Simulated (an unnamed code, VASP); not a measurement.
One calculation of Ag, two programs

File INCAR:

```
ALGO     = Normal         # electronic algorithm
EDIFF    = 1E-7           # SCF threshold, eV
ENCUT    = 520            # plane-wave cutoff, eV
GGA      = CA             # functional
ISIF     = 2              # what is computed and relaxed
ISMEAR   = -1             # smearing method
LASPH    = True           # aspherical terms in the spheres
LCHARG   = True           # write CHGCAR
LELF     = True           # ELF
LREAL    = False          # projectors in reciprocal space
LVHAR    = True         
LWAVE    = False          # write WAVECAR
NBANDS   = 18             # bands
NELM     = 60             # most SCF steps
PREC     = Accurate       # precision mode
SIGMA    = 0.1            # smearing width, eV
```

KPOINTS

```
k-points
0
Gamma
  14 14 8
```

The input POSCAR:

```
Ag
1.0
    2.7990328538      0.0000000000      0.0000000000
   -1.3995164269      2.4240335574      0.0000000000
    0.0000000000      0.0000000000      4.5459657798
Ag
2
Direct
    0.3333333333      0.6666666667      0.2500000000
    0.6666666667      0.3333333333      0.7500000000
```

Input for the unnamed code:

```yaml
crystal:
  lattice:
    - [2.7990328538, 0.0, 0.0]
    - [-1.3995164269, 2.4240335574, 0.0]
    - [0.0, 0.0, 4.5459657798]
  atoms:
    - { symbol: Ag, position: [0.3333333333, 0.6666666667, 0.25] }
    - { symbol: Ag, position: [0.6666666667, 0.3333333333, 0.75] }
hamiltonian:
  xc: lda
  pseudopotentials:
    kind: paw
    paw:
      Ag: "pseudopotentials/Ag.paw"
basis:
  ecutwfc: 420
  fft_grid_basis: typed
kpoints:
  mp_grid: { grid: [14, 14, 8], shift: [0, 0, 0] }
magnetization:
  spin_polarized: false
scf:
  occupations: { method: fermi_dirac, width: 0.1 }
  lower_state_search: "off"
output:
  stress: true
```

Alike in both runs: task single point; functional LDA; k mesh 14 × 14 × 8; occupations fermi-dirac, width 0.1 eV; no spin polarisation.

|  | VASP | unnamed code |
| --- | --- | --- |
| version | VASP 6.6.1 | unnamed code |
| potentials or method | VASP PAW LDA potentials, release 64 (Ag), cutoff 520 eV | plane waves (420 eV) with PAW, scalar-relativistic |
| valence electrons in the cell | 22 | 38 |

```tsv
	VASP	unnamed code	unnamed code less VASP
pressure (GPa)	6.3	6.2	-0.15
traceless stress, the component that is largest in VASP (GPa)	0.78	0.80	+0.014
```

LDA's correlation is that of Perdew and Zunger in VASP and of Perdew and Wang (1992) in the unnamed code. VASP's potentials hold 22 valence electrons a cell and the unnamed code's 38, so a difference there can come from the potentials and not from the codes.
